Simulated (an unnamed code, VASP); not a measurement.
## Two plane-wave programs on Ta

```
Ta
1.0
     1.54508    0.89205    2.18648
    -1.54508    0.89205    2.18648
     0.00000   -1.78410    2.18648
Ta
1
Direct
  0.00000 0.00000 0.00000
```

Alike in both runs: functional PBEsol; k mesh 6 × 6 × 6; occupations gaussian, width 0.1 eV; no spin polarisation.

The unnamed code relaxed the structure, and its values are those at the end. VASP's run is a single point on that final structure, the one shown.

```csv
,VASP,unnamed code
version,VASP 6.6.1,unnamed code
potentials or method,"VASP PAW PBE potentials, release 64 (Ta_pv), cutoff 500 eV","scalar-relativistic, plane waves, PAW"
valence electrons in the cell,11,13
```

```tsv
	VASP	unnamed code	unnamed code less VASP
gap on the k mesh at the Fermi level (eV)	none	none	-
pressure (GPa)	0.1	0.0	-0.14
```

VASP's potentials were made for PBE, not for PBEsol. A gap of «none» marks a metal or a gap that the smearing closes. VASP's potentials hold 11 valence electrons a cell and the unnamed code's 13, so a difference there can come from the potentials and not from the codes.

The k mesh is coarse, so the values compare programs but aren't converged. Neither program's run includes spin-orbit coupling.
